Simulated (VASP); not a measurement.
Here is a VASP 6.6.1 calculation.

File POSCAR:

```
Al13Si3C3N13
1.0
    9.4288980000      0.0000000000      0.0000000000
    0.0000000000     10.8501720000      0.0000000000
    0.0000000000      0.0000000000      9.9456760000
Al Si C N
39 9 9 39
Direct
    0.1661520000      0.0836010000      0.2546200000
    0.1692810000      0.0861590000      0.7451250000
    0.9996180000      0.3287370000      0.2519470000
    0.9997310000      0.3352840000      0.7380710000
    0.4996200000      0.0833110000      0.2546920000
    0.4997100000      0.0901340000      0.7465880000
    0.3322490000      0.3288700000      0.2518410000
    0.3315660000      0.3382090000      0.7419490000
    0.1634270000      0.5841710000      0.2492580000
    0.1652890000      0.5790170000      0.7484720000
    0.9997330000      0.8348730000      0.2488310000
    0.9997260000      0.8309050000      0.7499740000
    0.8332280000      0.0835760000      0.2546830000
    0.8301190000      0.0861640000      0.7451200000
    0.6669380000      0.3288440000      0.2519700000
    0.6678920000      0.3381480000      0.7419580000
    0.4997290000      0.5803570000      0.2414040000
    0.3335300000      0.8347020000      0.2434950000
    0.8359420000      0.5841620000      0.2492650000
    0.8341880000      0.5790410000      0.7485010000
    0.6659430000      0.8347260000      0.2435100000
    0.9997150000      0.1625770000      0.4937050000
    0.9998700000      0.1719550000      0.0046900000
    0.3338090000      0.1651960000      0.4924130000
    0.3310860000      0.1649990000      0.0072100000
    0.1669620000      0.4170190000      0.4831420000
    0.1676860000      0.4055740000      0.0137040000
    0.9997360000      0.6681500000      0.5005470000
    0.9997810000      0.6654790000      0.0045890000
    0.6655680000      0.1651580000      0.4923580000
    0.6685190000      0.1648940000      0.0073880000
    0.4996930000      0.4206470000      0.4907790000
    0.3346890000      0.6678490000      0.4940910000
    0.1693170000      0.9144470000      0.4982540000
    0.8324390000      0.4170320000      0.4831520000
    0.8320310000      0.4054150000      0.0138360000
    0.6647860000      0.6678600000      0.4941230000
    0.4997310000      0.9138640000      0.4959180000
    0.8301860000      0.9144370000      0.4982920000
    0.4997370000      0.5901600000      0.7506760000
    0.3357470000      0.8309550000      0.7509570000
    0.6637140000      0.8309780000      0.7509940000
    0.4998990000      0.3794370000      0.0154800000
    0.3329070000      0.6689570000      0.0006640000
    0.1606630000      0.9241260000      0.0032410000
    0.6666680000      0.6689680000      0.0006820000
    0.4998100000      0.9223450000      0.0014450000
    0.8389890000      0.9241920000      0.0032600000
    0.9996780000      0.1554330000      0.1954810000
    0.3332910000      0.1561890000      0.1979480000
    0.1670130000      0.4198190000      0.2063860000
    0.6660550000      0.1561500000      0.1981750000
    0.4996510000      0.4165350000      0.1885810000
    0.8321470000      0.4197870000      0.2065000000
    0.9998740000      0.3375140000      0.9303110000
    0.3394690000      0.3339700000      0.9347380000
    0.6602660000      0.3337240000      0.9348000000
    0.9997000000      0.1565410000      0.6869910000
    0.3344310000      0.1651590000      0.6866110000
    0.1687840000      0.4224650000      0.6783100000
    0.9997040000      0.6739220000      0.1911290000
    0.9997500000      0.6679140000      0.6950150000
    0.6649400000      0.1651110000      0.6865530000
    0.4997060000      0.4422200000      0.6872220000
    0.3358340000      0.6732630000      0.1749210000
    0.3437470000      0.6749610000      0.6953170000
    0.1672020000      0.9073350000      0.1764150000
    0.1809400000      0.9041040000      0.6948880000
    0.8306910000      0.4224670000      0.6783750000
    0.6636450000      0.6732800000      0.1749240000
    0.6557510000      0.6749850000      0.6953440000
    0.4997360000      0.9071260000      0.1737280000
    0.4997340000      0.9024310000      0.6984720000
    0.8323090000      0.9073490000      0.1764310000
    0.8185440000      0.9041360000      0.6949600000
    0.1676720000      0.0758250000      0.4496950000
    0.1684240000      0.0681830000      0.9350220000
    0.9996910000      0.3292660000      0.4520130000
    0.4996400000      0.0750280000      0.4504350000
    0.4997700000      0.0660880000      0.9348530000
    0.3374630000      0.3327130000      0.4507630000
    0.1677850000      0.5937750000      0.4438300000
    0.1785930000      0.6055210000      0.9374670000
    0.9997430000      0.8360390000      0.4423850000
    0.9997330000      0.8446650000      0.9445250000
    0.8317420000      0.0758000000      0.4497410000
    0.8312040000      0.0682690000      0.9350440000
    0.6618940000      0.3327070000      0.4508770000
    0.4997360000      0.5908610000      0.4345830000
    0.4997720000      0.6214860000      0.9279310000
    0.3347070000      0.8330510000      0.4345790000
    0.3330880000      0.8367840000      0.9379420000
    0.8316760000      0.5937880000      0.4438220000
    0.8209810000      0.6056570000      0.9374820000
    0.6647690000      0.8330650000      0.4345920000
    0.6663220000      0.8368640000      0.9379340000
```

File INCAR.step1:

```
PREC     = Accurate       # precision mode
ENCUT    = 520            # plane-wave cutoff, eV
ISMEAR   = -1             # smearing method
SIGMA    = 0.05           # smearing width, eV
LREAL    = Auto         
LASPH    = T              # aspherical terms in the spheres
NELM     = 80             # most SCF steps
NBANDS   = 246            # bands
ISYM     = 0            
GGA      = PE             # functional
ALGO     = Normal         # electronic algorithm
EDIFF    = 1E-4           # SCF threshold, eV
LWAVE    = T              # write WAVECAR
LCHARG   = F              # write CHGCAR
```

INCAR.step2

```
PREC     = Accurate       # precision mode
ENCUT    = 520            # plane-wave cutoff, eV
EDIFF    = 1E-6           # SCF threshold, eV
ISMEAR   = -1             # smearing method
SIGMA    = 0.05           # smearing width, eV
LREAL    = Auto         
LASPH    = T              # aspherical terms in the spheres
NELM     = 80             # most SCF steps
ALGO     = Normal         # electronic algorithm
ISIF     = 2              # what is computed and relaxed
LWAVE    = F              # write WAVECAR
LCHARG   = T              # write CHGCAR
METAGGA  = R2SCAN         # meta-GGA
LMIXTAU  = T            
LELF     = T              # ELF
LVHAR    = T            
NBANDS   = 246            # bands
ISYM     = 0            
ISTART   = 1
```

Contents of KPOINTS:

```
Automatic mesh
0
Gamma
  1 1 1
  0.25 0.25 0.25
```

Potentials or basis: VASP PAW PBE potentials, release 64 (Al, Si, C, N).

Launch:

```console
$ cat potpaw_PBE.64/Al/POTCAR potpaw_PBE.64/Si/POTCAR potpaw_PBE.64/C/POTCAR potpaw_PBE.64/N/POTCAR > POTCAR
$ cp INCAR.step1 INCAR
$ mpirun -np 1 vasp_std > vasp.out
$ cp INCAR.step2 INCAR
$ mpirun -np 1 vasp_std > vasp.out
```

What does it give for the largest force?

0.212 eV/Å.

What does it give for the band gap on the k mesh?

1.52 eV.

Estimate the pressure.

-1.4 GPa.

Stress tensor (GPa, compression positive):
```
-1.58  0.00  0.00
 0.00 -1.30 -0.22
 0.00 -0.22 -1.25
```

Caveat: the PAW data sets were made with another functional, which shifts forces and pressure a little; a shifted mesh leaves out Γ, where band edges can lie. A k mesh can miss the band edges.

Run time: the r2SCAN single point behind this (96 atoms in its input) took 3 h of wall time on one MPI rank of virtual AMD Turin. The host was shared, so the time is rough.
